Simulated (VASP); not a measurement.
Wanted: the native input for a VASP 6.6.1 run.

- Task: relaxation of cell and atoms
- Functional: PBE
- Potentials or basis: VASP PAW PBE potentials, release 64 (Ta_pv, Sn_d)
- Cutoff: 600 eV
- k mesh: 16 × 16 × 16
- Occupations: gaussian, width 0.1 eV
- Spin: no spin polarisation
- Dipole correction: no
- Further INCAR settings: ALGO = Fast; EDIFF = 1e-06; IBRION = 2; EDIFFG = -0.01; NSW = 100; ISIF = 3

The structure of TaSn lies in POSCAR:

```
TaSn
1.0
    0.0000000000      3.1611068615      3.1611068615
    3.1611068615      0.0000000000      3.1611068615
    3.1611068615      3.1611068615      0.0000000000
Ta Sn
1 1
Direct
    0.0000000000      0.0000000000      0.0000000000
    0.7500000000      0.7500000000      0.7500000000
```

The cell was generated, and may not be a known phase.

The input as run:

INCAR

```
SYSTEM = TaSn
PREC = Accurate ; ENCUT = 600
EDIFF = 1E-6 ; ISMEAR = 0
SIGMA = 0.1 ; LREAL = .FALSE.
LASPH = .TRUE. ; NELM = 60
ALGO = Fast ; ISIF = 3
LWAVE = .FALSE. ; LCHARG = .FALSE.
GGA = PE ; IBRION = 2
NSW = 100 ; EDIFFG = -0.01
```

KPOINTS

```
regular mesh
0
G
  16 16 16
  0 0 0
```

Potentials or basis: VASP PAW PBE potentials, release 64 (Ta_pv, Sn_d).

Command:

```console
$ cat potpaw_PBE.64/Ta_pv/POTCAR potpaw_PBE.64/Sn_d/POTCAR > POTCAR
$ mpirun -np 1 vasp_std > vasp.out
```

It gave:

* Relaxed volume: 31.62 Å³/atom
* Relaxed cell: a = 4.472 Å, b = 4.472 Å, c = 4.472 Å, α = 60.00°, β = 60.00°, γ = 60.00°
* Space group after relaxing (to 0.1 Å): F-43m (No. 216)
* Energy gained by relaxing: 0.0 meV/atom
* Ionic steps: 3
* Pressure after relaxing: 0.0 GPa
* Band gap on the k mesh: zero (an odd number of electrons rules out a gap without spin polarisation)

Caveat: spin-orbit coupling is left out, which moves the levels of the heavy elements.

It took 3.2 min on 1 thread of Intel(R) Xeon(R) 6975P-C (Granite Rapids), on a shared host, peak memory 0.37 GiB.
